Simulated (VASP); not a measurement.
# LiCl (I4/mmm) in VASP: further runs

Runs on LiCl. Level: PBEsol. Tasks: single point.

All numbers are computed with VASP 6.6.1; they aren't measurements. Logs are shortened: lines on timing, memory, paths and dates and some standing lists are left out, and cuts for length are marked.

**1. The cell of the first run**

It takes space group I4/mmm (No. 139, tetragonal). Conventional cell: a = 3.562 Å, b = 3.562 Å, c = 5.080 Å, α = 90.00°, β = 90.00°, γ = 90.00°. Li (site symmetry 4/mmm) has 6 Cl at 2.52 to 2.54 Å within 3.3 Å. Cl (site symmetry 4/mmm) has 6 Li at 2.52 to 2.54 Å within 3.3 Å.

**2. Single point, PBEsol (in-plane strain -0.005, then relaxed in part)**

File INCAR:

```
  PREC = Accurate
  ENCUT = 750
  EDIFF = 1E-6
  ISMEAR = 0
  SIGMA = 0.01
  LREAL = False
  LASPH = True
  NELM = 120
  ALGO = Normal
  ISIF = 2
  LWAVE = False
  LCHARG = True
  GGA = PS
  LELF = True
  LVHAR = True
  NBANDS = 12
  GGA_COMPAT = False
```

File KPOINTS:

```
Automatic mesh
0
Gamma
  8 8 8
```

File POSCAR:

```
LiCl
1.0
    2.5187483241      2.5187483241      0.0000000000
   -2.5187483241      2.5187483241      0.0000000000
    0.0000000000      2.5187483241      2.5398307665
Li Cl
1 1
Direct
    0.0000000000      0.0000000000      0.0000000000
    0.5000000000      0.5000000000      0.0000000000
```

Potentials or basis: VASP PAW PBE potentials, release 64 (Li_sv, Cl).

Command:

```bash
> cat potpaw_PBE.64/Li_sv/POTCAR potpaw_PBE.64/Cl/POTCAR > POTCAR
> mpirun -np 1 vasp_std > vasp.out
```

OUTCAR:

```text
PREC = Accurate
   ENCUT = 750
   EDIFF = 1E-6
   ISMEAR = 0
   LREAL = False
   LASPH = True
   NELM = 120
   ISIF = 2
   GGA = PS

 ion  position               nearest neighbor table
   1  0.000  0.000  0.000-   2 2.52   2 2.52   2 2.52   2 2.52   2 2.54   2 2.54
   2  0.500  0.500  0.000-   1 2.52   1 2.52   1 2.52   1 2.52   1 2.54   1 2.54

  LATTYP: Found a body centered tetragonal cell.
 ALAT       =     3.5620480401
 C/A-ratio  =     1.4260508213

  Lattice vectors:

 A1 = (   2.5187483241,   0.0000000000,  -2.5398307665)
 A2 = (  -2.5187483241,   0.0000000000,  -2.5398307665)
 A3 = (   0.0000000000,   2.5187483241,   2.5398307665)

Analysis of symmetry for initial positions (statically):
=====================================================================
 Subroutine PRICEL returns:
 Original cell was already a primitive cell.

 Routine SETGRP: Setting up the symmetry group for a
 body centered tetragonal supercell.

 Subroutine GETGRP returns: Found 16 space group operations
 (whereof 16 operations were pure point group operations)
 out of a pool of 16 trial point group operations.

The static configuration has the point symmetry D_4h.

Analysis of symmetry for dynamics (positions and initial velocities):
=====================================================================
 Subroutine PRICEL returns:
 Original cell was already a primitive cell.

 Routine SETGRP: Setting up the symmetry group for a
 body centered tetragonal supercell.

 Subroutine GETGRP returns: Found 16 space group operations
 (whereof 16 operations were pure point group operations)
 out of a pool of 16 trial point group operations.

The dynamic configuration has the point symmetry D_4h.

 Subroutine INISYM returns: Found 16 space group operations
 (whereof 16 operations are pure point group operations),
 and found     1 'primitive' translations

----------------------------------------------------------------------------------------

                                     Primitive cell

  volume of cell :      32.2258

  direct lattice vectors                    reciprocal lattice vectors
     2.518748324  2.518748324  0.000000000     0.198511298  0.198511298 -0.196863510
    -2.518748324  2.518748324  0.000000000    -0.198511298  0.198511298 -0.196863510
     0.000000000  2.518748324  2.539830767     0.000000000  0.000000000  0.393727020

  length of vectors
     3.562048040  3.562048040  3.576986643     0.342882943  0.342882943  0.393727020

  position of ions in fractional coordinates (direct lattice)
     0.000000000  0.000000000  0.000000000
     0.500000000  0.500000000  0.000000000

  ion indices of the primitive-cell ions
   primitive index   ion index
                 1           1
                 2           2

----------------------------------------------------------------------------------------

 KPOINTS: Automatic mesh

Automatic generation of k-mesh.
 Grid dimensions read from file:
 generate k-points for:    8    8    8

 Generating k-lattice:

  Cartesian coordinates                     Fractional coordinates (reciprocal lattice)
     0.024813912  0.024813912 -0.024607939     0.125000000  0.000000000 -0.000000000
    -0.024813912  0.024813912 -0.024607939     0.000000000  0.125000000 -0.000000000
     0.000000000  0.000000000  0.049215878     0.000000000  0.000000000  0.125000000

  Length of vectors
     0.042860368  0.042860368  0.049215878

  Shift w.r.t. Gamma in fractional coordinates (k-lattice)
     0.000000000  0.000000000  0.000000000

 Subroutine IBZKPT returns following result:
 ===========================================

 Found     59 irreducible k-points:

 Following reciprocal coordinates:
            Coordinates               Weight
  0.000000  0.000000  0.000000      1.000000
  0.125000  0.000000  0.000000      8.000000
  0.250000  0.000000  0.000000      8.000000
  0.375000  0.000000 -0.000000      8.000000
  0.500000  0.000000  0.000000      4.000000
  0.125000  0.125000  0.000000      8.000000
[... 16 lines left out ...]
  0.250000  0.000000  0.125000      4.000000
  0.375000  0.000000  0.125000      8.000000
 [... further k-points ...]
   k-points           NKPTS =     59   k-points in BZ     NKDIM =     59   number of bands    NBANDS=     12
   number of dos      NEDOS =    301   number of ions     NIONS =      2
   total plane-waves  NPLWV =  32768
   dimension x,y,z NGX =    32 NGY =   32 NGZ =   32
   dimension x,y,z NGXF=    64 NGYF=   64 NGZF=   64
   ions per type =               1   1
   NGX,Y,Z   is equivalent  to a cutoff of  14.93, 14.93, 14.87 a.u.
   NGXF,Y,Z  is equivalent  to a cutoff of  29.87, 29.87, 29.74 a.u.
 SYSTEM =  unknown system
   PREC   = accura    normal or accurate (medium, high low for compatibility)
   ISTART =      0    job   : 0-new  1-cont  2-samecut
   ICHARG =      2    charge: 1-file 2-atom 10-const
   ISPIN  =      1    spin polarized calculation?
   LNONCOLLINEAR =      F non collinear calculations
   LSORBIT =      F    spin-orbit coupling
   LASPH  =      T    aspherical Exc in radial PAW
   ENCUT  =  750.0 eV  55.12 Ry    7.42 a.u.   7.95  7.95  7.99*2*pi/ulx,y,z
   NELM   =    120;   NELMIN=  2; NELMDL= -5     # of ELM steps
   EDIFF  = 0.1E-05   stopping-criterion for ELM
   LREAL  =      F    real-space projection
   EDIFFG = 0.1E-04   stopping-criterion for IOM
   NSW    =      0    number of steps for IOM
   IBRION =     -1    ionic relax: 0-MD 1-quasi-New 2-CG
   NFREE  =      0    steps in history (QN), initial steepest desc. (CG)
   ISIF   =      2    stress and relaxation
   ISYM   =      2    0-nonsym 1-usesym 2-fastsym
   POTIM  = 0.5000    time-step for ionic-motion
   TEBEG  =    0.0;   TEEND  =   0.0 temperature during run
   PSTRESS=    0.0 pullay stress
   NELECT =      10.0000    total number of electrons
   NUPDOWN=      -1.0000    fix difference up-down
   EMIN   =  10.00;   EMAX   =-10.00  energy-range for DOS
   EFERMI =   0.00;   METHOD = LEGACY
   ISMEAR =     0;   SIGMA  =   0.01  broadening in eV -4-tet -1-fermi 0-gaus
   EFERMI_NEDOS =   21; number of points for ismear=-14 and -15
   IALGO  =     38    algorithm
   IMIX   =      4    mixing-type and parameters
     AMIX     =   0.40;   BMIX     =  1.00
     AMIX_MAG =   1.60;   BMIX_MAG =  1.00
  volume/ion in A,a.u.               =      16.11       108.74
  Fermi-wavevector in a.u.,A,eV,Ry     =   1.108341  2.094461 16.713665  1.228420
  Thomas-Fermi vector in A             =   2.244867
   LORBIT       =      0    0 simple, 1 ext, 2 COOP (PROOUT), +10 PAW based schemes
   GGA     = PS    functional components
   LHFCALC =     F    Hartree Fock is set to
   AEXX    =    0.0000 exact exchange contribution
   IVDW    =     0    specifies the selected vdW correction
   LEPSILON=     F    determine dielectric tensor
   LRPA    =     F    only Hartree local field effects (RPA)
 non-spin polarized calculation
 Gauss-broadening in eV      SIGMA  =   0.01
  energy-cutoff  :      750.00
  volume of cell :       32.23
 maximum number of plane-waves:      1524
   NGX = 15   NGY = 15   NGZ = 15

 number of electron      10.0000000 magnetization

 Free energy of the ion-electron system (eV)
  ---------------------------------------------------
  ext. energy  EPLUGINS =         0.00000000
  ---------------------------------------------------
  free energy    TOTEN  =        -7.63750754 eV

  energy without entropy =       -7.63750754  energy(sigma->0) =       -7.63750754

 E-fermi :   1.0484     XC(G=0):  -9.1124

 val. band max:        0.9043017073   @ k =   0.0000   0.0000   0.0000
 cond. band min:       7.2861051230   @ k =   0.0000   0.0000   0.0000
 fundamental gap:      6.3818034158
 Fermi energy:         1.0484077015

 k-point     1 :       0.0000    0.0000    0.0000
  band No.  band energies     occupation
      1     -41.8418      2.00000
      2     -12.6745      2.00000
      3       0.8808      2.00000
      4       0.8808      2.00000
      5       0.9043      2.00000
      6       7.2861      0.00000
      7      12.6870      0.00000
      8      12.7620      0.00000
      9      12.7620      0.00000
     10      15.4545      0.00000
     11      15.5299      0.00000
     12      15.6322      0.00000

 k-point     2 :       0.1250    0.0000    0.0000
  band No.  band energies     occupation
      1     -41.8412      2.00000
      2     -12.5898      2.00000
      3       0.3121      2.00000
      4       0.8382      2.00000
      5       0.8479      2.00000
      6       7.7569      0.00000
      7      11.9502      0.00000
      8      12.6335      0.00000
      9      12.7164      0.00000
     10      13.9831      0.00000
     11      14.0389      0.00000
     12      16.0188      0.00000

 k-point     3 :       0.2500    0.0000    0.0000
  band No.  band energies     occupation
      1     -41.8399      2.00000
      2     -12.3727      2.00000
      3      -0.8354      2.00000
      4       0.7366      2.00000
      5       0.7414      2.00000
      6       8.0883      0.00000
      7      11.4875      0.00000
      8      11.5787      0.00000
      9      11.9179      0.00000
     10      14.8603      0.00000
     11      14.8611      0.00000
     12      16.5912      0.00000
[... 286 lines left out ...]
 k-point    23 :       0.2500    0.0000    0.1250
  band No.  band energies     occupation
      1     -41.8404      2.00000
      2     -12.4587      2.00000
      3      -0.2603      2.00000
      4       0.4645      2.00000
      5       0.8777      2.00000
      6       8.3335      0.00000
      7      11.2369      0.00000
      8      12.0888      0.00000
      9      12.2502      0.00000
     10      13.4186      0.00000
     11      15.4738      0.00000
     12      16.3971      0.00000

 k-point    24 :       0.3750    0.0000    0.1250
  band No.  band energies     occupation
      1     -41.8390      2.00000
      2     -12.2285      2.00000
      3      -1.1896      2.00000
      4       0.1439      2.00000
      5       0.7771      2.00000
      6       8.5349      0.00000
      7      10.9973      0.00000
      8      11.0839      0.00000
      9      12.0141      0.00000
     10      14.5941      0.00000
     11      16.8551      0.00000
     12      17.5185      0.00000

 [... further k-points ...]

------------------------ aborting loop because EDIFF is reached ----------------------------------------

  FORCE on cell =-STRESS in cart. coord.  units (eV):
  Direction    XX          YY          ZZ          XY          YZ          ZX
  --------------------------------------------------------------------------------------
  -------------------------------------------------------------------------------------
  Total        0.0678197      0.0678197     -0.0059928      0.0000000      0.0000000      0.0000000
  in kB        3.3718010      3.3718010     -0.2979452      0.0000000      0.0000000      0.0000000
  external PRESSURE =       2.1485522 kB  Pullay stress =       0.0000000 kB

 VOLUME and BASIS-vectors are now :
 -----------------------------------------------------------------------------
  energy-cutoff  :      750.00
  volume of cell :       32.23
      direct lattice vectors                 reciprocal lattice vectors
     2.518748324  2.518748324  0.000000000     0.198511298  0.198511298 -0.196863510
    -2.518748324  2.518748324  0.000000000    -0.198511298  0.198511298 -0.196863510
     0.000000000  2.518748324  2.539830767     0.000000000  0.000000000  0.393727020

 POSITION                                       TOTAL-FORCE (eV/Angst)
 -----------------------------------------------------------------------------------
      0.00000      0.00000      0.00000         0.000000      0.000000      0.000000
      0.00000      2.51875      0.00000        -0.000000     -0.000000      0.000000
 -----------------------------------------------------------------------------------
    total drift:                                0.000000     -0.000000     -0.000000

  FREE ENERGIE OF THE ION-ELECTRON SYSTEM (eV)
  ---------------------------------------------------
  free  energy   TOTEN  =        -7.6375075442 eV

  energy  without entropy=       -7.6375075442  energy(sigma->0) =       -7.63750754
```

It took 17 s on 1 thread of Intel Xeon Platinum 8375C at 2.90GHz (Ice Lake), shared host; peak memory 0.19 GiB.

What came out:

```yaml
Free_energy: -7.6375 eV
Pressure: 0.2 GPa
Band_gap_on_the_k_mesh: 6.38 eV
```

Levels at points of the mesh, in eV from the valence-band top:
| k point | band 3 | band 4 | band 5 | band 6 | band 7 | band 8 |
| --- | --- | --- | --- | --- | --- | --- |
| (0.00, 0.00, 0.00) | -0.02 | -0.02 | 0.00 | 6.38 | 11.78 | 11.86 |
| (0.50, 0.00, 0.00) | -3.08 | -0.31 | -0.29 | 6.59 | 9.36 | 9.43 |
| (0.50, 0.50, 0.00) | -3.19 | -1.27 | -1.21 | 7.83 | 7.99 | 12.69 |
| (0.00, 0.00, 0.50) | -3.20 | -1.21 | -1.21 | 7.85 | 8.03 | 12.57 |

Caveat: the cell differs from its parent crystal (in-plane strain -0.005, then relaxed in part); the PAW data sets were made with another functional, which shifts forces and pressure a little. A k mesh can miss the band edges.

**3. Single point, PBEsol (in-plane strain -0.005)**

File INCAR:

```
SYSTEM = LiCl
PREC = Accurate ; ENCUT = 750
EDIFF = 1E-6 ; ISMEAR = 0
SIGMA = 0.01 ; LREAL = .False.
LASPH = .True. ; NELM = 120
ALGO = Normal ; ISIF = 2
LWAVE = .False. ; LCHARG = .False.
GGA = PS ; NBANDS = 12
GGA_COMPAT = .False.
```

File KPOINTS:

```
Automatic mesh
0
Gamma
  8 8 8
  0 0 0
```

POSCAR: that of step 2 with these lines changed.

```diff
@@ -4,3 +4,3 @@
    -2.5187483241      2.5187483241      0.0000000000
-    0.0000000000      2.5187483241      2.5398307665
+    0.0000000000      2.5187483241      2.5389995669
 Li Cl
```

Potentials or basis: VASP PAW PBE potentials, release 64 (Li_sv, Cl).

Command:

```bash
> cat potpaw_PBE.64/Li_sv/POTCAR potpaw_PBE.64/Cl/POTCAR > POTCAR
> mpirun -np 1 vasp_std > vasp.out
```

It took 16 s on 1 thread of Intel Xeon Platinum 8375C at 2.90GHz (Ice Lake), shared host; peak memory 0.19 GiB.

Results (log left out):

```yaml
Free_energy: -7.6375 eV
Pressure: 0.2 GPa
Band_gap_on_the_k_mesh: 6.38 eV
```

Stress tensor (GPa, compression positive):
```
 0.35  0.00  0.00
 0.00  0.35  0.00
 0.00  0.00 -0.01
```

Levels at points of the mesh, in eV from the valence-band top:
```csv
k point,band 2,band 3,band 4,band 5,band 6,band 7,band 8,band 9
"(0.00, 0.00, 0.00)",-13.58,-0.02,-0.02,0.00,6.38,11.79,11.86,11.86
"(0.50, 0.00, 0.00)",-12.93,-3.09,-0.31,-0.29,6.59,9.36,9.43,13.28
"(0.50, 0.50, 0.00)",-12.64,-3.19,-1.27,-1.21,7.83,7.99,12.69,14.22
"(0.00, 0.00, 0.50)",-12.66,-3.20,-1.21,-1.21,7.85,8.03,12.58,14.37
```

Caveat: the cell differs from its parent crystal (in-plane strain -0.005); the PAW data sets were made with another functional, which shifts forces and pressure a little. A k mesh can miss the band edges.
